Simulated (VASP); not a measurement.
# RaSi2 (P6/mmm) in VASP: a series of runs

RaSi2 is run at these levels: PBEsol; tasks: relaxation of shape and atoms at fixed volume.

All numbers are computed with VASP 6.6.1; they aren't measurements. Logs are shortened: lines on timing, memory, paths and dates and some standing lists are left out, and cuts for length are marked.

## Step 1: The cell of the first run

It takes space group P6/mmm (No. 191, hexagonal). Conventional cell: a = 4.180 Å, b = 4.180 Å, c = 5.139 Å, α = 90.00°, β = 90.00°, γ = 120.00°. Within 4.6 Å of Ra (site symmetry 6/mmm) lie 12 Si at 3.52 Å and 6 Ra at 4.18 Å. Within 3.2 Å of Si (site symmetry -6m2) lie 3 Si at 2.41 Å.

## Step 2: Relaxation of shape and atoms at fixed volume, PBEsol (25.92 Å³/atom)

INCAR

```
PREC = Accurate
ENCUT = 500
EDIFF = 1E-7
ISMEAR = 0
SIGMA = 0.05
LREAL = F
LASPH = T
NELM = 120
ALGO = Normal
ISIF = 4
LWAVE = F
LCHARG = F
GGA = PS
IBRION = 2
NSW = 60
EDIFFG = -0.01
GGA_COMPAT = F
NELMIN = 4
```

KPOINTS

```
Automatic mesh
0
Gamma
  4 4 4
```

POSCAR

```
RaSi2
1.0
    4.1796725049      0.0000000000      0.0000000000
   -2.0898362525      3.6197025687      0.0000000000
    0.0000000000      0.0000000000      5.1388323251
Ra Si
1 2
Direct
    0.0000000000      0.0000000000      0.0000000000
    0.3333333333      0.6666666667      0.5000000000
    0.6666666667      0.3333333333      0.5000000000
```

Potentials or basis: VASP PAW PBE potentials, release 64 (Ra_sv, Si).

Launch:

```sh
$ cat potpaw_PBE.64/Ra_sv/POTCAR potpaw_PBE.64/Si/POTCAR > POTCAR
$ mpirun -np 1 vasp_std > vasp.out
```

OUTCAR:

```text
PREC = Accurate
   ENCUT = 500
   EDIFF = 1E-7
   ISMEAR = 0
   LREAL = F
   LASPH = T
   NELM = 120
   ISIF = 4
   GGA = PS
   IBRION = 2
   NSW = 60
   EDIFFG = -0.01
   NELMIN = 4

 ion  position               nearest neighbor table
   1  0.000  0.000  0.000-
   2  0.333  0.667  0.500-   3 2.41   3 2.41   3 2.41
   3  0.667  0.333  0.500-   2 2.41   2 2.41   2 2.41

  LATTYP: Found a hexagonal cell.
 ALAT       =     4.1796725049
 C/A-ratio  =     1.2294820513

  Lattice vectors:

 A1 = (   4.1796725049,   0.0000000000,   0.0000000000)
 A2 = (  -2.0898362525,   3.6197025687,   0.0000000000)
 A3 = (   0.0000000000,   0.0000000000,   5.1388323251)

Analysis of symmetry for initial positions (statically):
=====================================================================
 Subroutine PRICEL returns:
 Original cell was already a primitive cell.

 Routine SETGRP: Setting up the symmetry group for a
 hexagonal supercell.

 Subroutine GETGRP returns: Found 24 space group operations
 (whereof 24 operations were pure point group operations)
 out of a pool of 24 trial point group operations.

The static configuration has the point symmetry D_6h.

Analysis of symmetry for dynamics (positions and initial velocities):
=====================================================================
 Subroutine PRICEL returns:
 Original cell was already a primitive cell.

 Routine SETGRP: Setting up the symmetry group for a
 hexagonal supercell.

 Subroutine GETGRP returns: Found 24 space group operations
 (whereof 24 operations were pure point group operations)
 out of a pool of 24 trial point group operations.

The dynamic configuration has the point symmetry D_6h.

 Subroutine INISYM returns: Found 24 space group operations
 (whereof 24 operations are pure point group operations),
 and found     1 'primitive' translations

----------------------------------------------------------------------------------------

                                     Primitive cell

  volume of cell :      77.7463

  direct lattice vectors                    reciprocal lattice vectors
     4.179672505  0.000000000  0.000000000     0.239253195  0.138132896  0.000000000
    -2.089836253  3.619702569  0.000000000     0.000000000  0.276265793  0.000000000
     0.000000000  0.000000000  5.138832325     0.000000000  0.000000000  0.194596737

  length of vectors
     4.179672505  4.179672505  5.138832325     0.276265793  0.276265793  0.194596737

  position of ions in fractional coordinates (direct lattice)
     0.000000000  0.000000000  0.000000000
     0.333333333  0.666666667  0.500000000
     0.666666667  0.333333333  0.500000000

  ion indices of the primitive-cell ions
   primitive index   ion index
                 1           1
                 2           2
                 3           3

----------------------------------------------------------------------------------------

 KPOINTS: Automatic mesh

Automatic generation of k-mesh.
 Grid dimensions read from file:
 generate k-points for:    4    4    4

 Generating k-lattice:

  Cartesian coordinates                     Fractional coordinates (reciprocal lattice)
     0.059813299  0.034533224  0.000000000     0.250000000  0.000000000  0.000000000
     0.000000000  0.069066448  0.000000000     0.000000000  0.250000000  0.000000000
     0.000000000  0.000000000  0.048649184     0.000000000  0.000000000  0.250000000

  Length of vectors
     0.069066448  0.069066448  0.048649184

  Shift w.r.t. Gamma in fractional coordinates (k-lattice)
     0.000000000  0.000000000  0.000000000

 Subroutine IBZKPT returns following result:
 ===========================================

 Found     12 irreducible k-points:

 Following reciprocal coordinates:
            Coordinates               Weight
  0.000000  0.000000  0.000000      1.000000
  0.250000 -0.000000  0.000000      6.000000
  0.500000 -0.000000  0.000000      3.000000
  0.250000  0.250000  0.000000      6.000000
  0.000000  0.000000  0.250000      2.000000
  0.250000 -0.000000  0.250000     12.000000
  0.500000 -0.000000  0.250000      6.000000
  0.250000  0.250000  0.250000     12.000000
  0.000000  0.000000  0.500000      1.000000
  0.250000 -0.000000  0.500000      6.000000
  0.500000 -0.000000  0.500000      3.000000
  0.250000  0.250000  0.500000      6.000000
   k-points           NKPTS =     12   k-points in BZ     NKDIM =     12   number of bands    NBANDS=     13
   number of dos      NEDOS =    301   number of ions     NIONS =      3
   total plane-waves  NPLWV =  36000
   dimension x,y,z NGX =    30 NGY =   30 NGZ =   40
   dimension x,y,z NGXF=    60 NGYF=   60 NGZF=   80
   ions per type =               1   2
   NGX,Y,Z   is equivalent  to a cutoff of  11.93, 11.93, 12.94 a.u.
   NGXF,Y,Z  is equivalent  to a cutoff of  23.86, 23.86, 25.88 a.u.
 SYSTEM =  unknown system
   PREC   = accura    normal or accurate (medium, high low for compatibility)
   ISTART =      0    job   : 0-new  1-cont  2-samecut
   ICHARG =      2    charge: 1-file 2-atom 10-const
   ISPIN  =      1    spin polarized calculation?
   LNONCOLLINEAR =      F non collinear calculations
   LSORBIT =      F    spin-orbit coupling
   LASPH  =      T    aspherical Exc in radial PAW
   ENCUT  =  500.0 eV  36.75 Ry    6.06 a.u.   7.62  7.62  9.37*2*pi/ulx,y,z
   NELM   =    120;   NELMIN=  4; NELMDL= -5     # of ELM steps
   EDIFF  = 0.1E-06   stopping-criterion for ELM
   LREAL  =      F    real-space projection
   EDIFFG = -.1E-01   stopping-criterion for IOM
   NSW    =     60    number of steps for IOM
   IBRION =      2    ionic relax: 0-MD 1-quasi-New 2-CG
   NFREE  =      1    steps in history (QN), initial steepest desc. (CG)
   ISIF   =      4    stress and relaxation
   ISYM   =      2    0-nonsym 1-usesym 2-fastsym
   POTIM  = 0.5000    time-step for ionic-motion
   TEBEG  =    0.0;   TEEND  =   0.0 temperature during run
   PSTRESS=    0.0 pullay stress
   NELECT =      18.0000    total number of electrons
   NUPDOWN=      -1.0000    fix difference up-down
   EMIN   =  10.00;   EMAX   =-10.00  energy-range for DOS
   EFERMI =   0.00;   METHOD = LEGACY
   ISMEAR =     0;   SIGMA  =   0.05  broadening in eV -4-tet -1-fermi 0-gaus
   EFERMI_NEDOS =   21; number of points for ismear=-14 and -15
   IALGO  =     38    algorithm
   IMIX   =      4    mixing-type and parameters
     AMIX     =   0.40;   BMIX     =  1.00
     AMIX_MAG =   1.60;   BMIX_MAG =  1.00
  volume/ion in A,a.u.               =      25.92       174.89
  Fermi-wavevector in a.u.,A,eV,Ry     =   1.005246  1.899640 13.748960  1.010520
  Thomas-Fermi vector in A             =   2.137914
   LORBIT       =      0    0 simple, 1 ext, 2 COOP (PROOUT), +10 PAW based schemes
   GGA     = PS    functional components
   LHFCALC =     F    Hartree Fock is set to
   AEXX    =    0.0000 exact exchange contribution
   IVDW    =     0    specifies the selected vdW correction
   LEPSILON=     F    determine dielectric tensor
   LRPA    =     F    only Hartree local field effects (RPA)
 conjugate gradient relaxation of ions
 non-spin polarized calculation
 Gauss-broadening in eV      SIGMA  =   0.05
  energy-cutoff  :      500.00
  volume of cell :       77.75
 maximum number of plane-waves:      2010
   NGX = 15   NGY = 15   NGZ = 19

 number of electron      18.0000000 magnetization

 Free energy of the ion-electron system (eV)
  ---------------------------------------------------
  ext. energy  EPLUGINS =         0.00000000
  ---------------------------------------------------
  free energy    TOTEN  =       -14.05421478 eV

  energy without entropy =      -14.05217796  energy(sigma->0) =      -14.05319637

 E-fermi :   5.6468     XC(G=0):  -9.8735

 val. band max:        5.5978438698   @ k =   0.2500  -0.0000   0.2500
 cond. band min:       5.9860590770   @ k =   0.2500  -0.0000   0.5000
 fundamental gap:      0.3882152071
 Fermi energy:         5.6467711288

 k-point     1 :       0.0000    0.0000    0.0000
  band No.  band energies     occupation
      1     -23.6153      2.00000
      2      -5.7313      2.00000
      3      -5.0044      2.00000
      4      -5.0044      2.00000
      5      -4.8855      2.00000
      6       3.7634      2.00000
      7       3.7634      2.00000
      8       4.1276      2.00000
      9       5.0445      2.00000
     10       5.1794      2.00000
     11       7.7423      0.00000
     12       7.7423      0.00000
     13      10.1148      0.00000

 k-point     2 :       0.2500   -0.0000    0.0000
  band No.  band energies     occupation
      1     -23.5818      2.00000
      2      -5.9165      2.00000
      3      -5.5763      2.00000
      4      -5.1516      2.00000
      5      -3.8567      2.00000
      6       0.8298      2.00000
      7       3.3274      2.00000
      8       3.7559      2.00000
      9       5.5244      1.99946
     10       6.7947      0.00000
     11       7.5465      0.00000
     12       8.7792      0.00000
     13       9.1375      0.00000

 k-point     3 :       0.5000   -0.0000    0.0000
  band No.  band energies     occupation
      1     -23.5478      2.00000
      2      -6.4215      2.00000
      3      -5.4096      2.00000
      4      -5.2906      2.00000
      5      -2.3303      2.00000
      6      -1.5946      2.00000
      7       2.9860      2.00000
      8       3.4066      2.00000
      9       4.7009      2.00000
     10       6.3112      0.00000
     11       7.6707      0.00000
     12       8.8903      0.00000
     13      10.2819      0.00000
[... 113 lines left out ...]
 k-point    11 :       0.5000   -0.0000    0.5000
  band No.  band energies     occupation
      1     -23.5450      2.00000
      2      -6.1774      2.00000
      3      -5.7665      2.00000
      4      -5.2499      2.00000
      5      -3.1280      2.00000
      6      -0.7766      2.00000
      7       2.5227      2.00000
      8       4.0462      2.00000
      9       5.0885      2.00000
     10       6.1121      0.00000
     11       9.2354      0.00000
     12       9.9694      0.00000
     13      11.2680      0.00000

 k-point    12 :       0.2500    0.2500    0.5000
  band No.  band energies     occupation
      1     -23.5450      2.00000
      2      -5.9722      2.00000
      3      -5.8025      2.00000
      4      -5.5126      2.00000
      5      -2.8710      2.00000
      6      -1.1230      2.00000
      7       2.3417      2.00000
      8       4.3708      2.00000
      9       5.3076      2.00000
     10       8.1562      0.00000
     11       8.8582      0.00000
     12       9.0828      0.00000
     13       9.9214      0.00000

------------------------ aborting loop because EDIFF is reached ----------------------------------------

  FORCE on cell =-STRESS in cart. coord.  units (eV):
  Direction    XX          YY          ZZ          XY          YZ          ZX
  --------------------------------------------------------------------------------------
  -------------------------------------------------------------------------------------
  Total        0.0164947      0.0164947      0.0448436     -0.0000000      0.0000000      0.0000000
  in kB        0.3399184      0.3399184      0.9241262     -0.0000000      0.0000000      0.0000000
  external PRESSURE =       0.5346543 kB  Pullay stress =       0.0000000 kB

 VOLUME and BASIS-vectors are now :
 -----------------------------------------------------------------------------
  energy-cutoff  :      500.00
  volume of cell :       77.75
      direct lattice vectors                 reciprocal lattice vectors
     4.179672505  0.000000000  0.000000000     0.239253195  0.138132896  0.000000000
    -2.089836253  3.619702569  0.000000000     0.000000000  0.276265793  0.000000000
     0.000000000  0.000000000  5.138832325     0.000000000  0.000000000  0.194596737

 POSITION                                       TOTAL-FORCE (eV/Angst)
 -----------------------------------------------------------------------------------
      0.00000      0.00000      0.00000         0.000000      0.000000      0.000000
     -0.00000      2.41314      2.56942        -0.000000      0.000000      0.000000
      2.08984      1.20657      2.56942         0.000000     -0.000000      0.000000
 -----------------------------------------------------------------------------------
    total drift:                                0.000000     -0.000000      0.000000

  FREE ENERGIE OF THE ION-ELECTRON SYSTEM (eV)
  ---------------------------------------------------
  free  energy   TOTEN  =       -14.0542147794 eV

  energy  without entropy=      -14.0521779626  energy(sigma->0) =      -14.05319637

 reached required accuracy - stopping structural energy minimisation
```

Run time: 10 s. Hardware: 1 thread of Intel Xeon Platinum 8559C (Emerald Rapids), shared host; peak memory 0.19 GiB.

What came out:

```
Free energy             : -14.0542 eV
Pressure after relaxing : 0.1 GPa
Band gap on the k mesh  : zero (bands 9 and 10 overlap by 0.81 eV)
```

Final structure:
```cif
data_structure
_symmetry_space_group_name_H-M 'P 1'
_symmetry_Int_Tables_number 1
_cell_length_a 4.1797
_cell_length_b 4.1797
_cell_length_c 5.1388
_cell_angle_alpha 90.000
_cell_angle_beta 90.000
_cell_angle_gamma 120.000
_cell_volume 77.75
loop_
_atom_site_label
_atom_site_type_symbol
_atom_site_fract_x
_atom_site_fract_y
_atom_site_fract_z
_atom_site_occupancy
Ra1 Ra 0.00000 0.00000 0.00000 1
Si1 Si 0.33333 0.66667 0.50000 1
Si2 Si 0.66667 0.33333 0.50000 1
```

Caveat: the k points lie up to 0.43 Å⁻¹ apart in the final cell, too coarse for converged energies and pressures of a metal; the PAW data sets were made with another functional, which shifts forces and pressure a little; spin-orbit coupling is left out, which moves the levels of the heavy elements.

(Part 1 of 2 ends here.)

The gap in the log of VASP goes by the Fermi energy; the results here count the filled bands.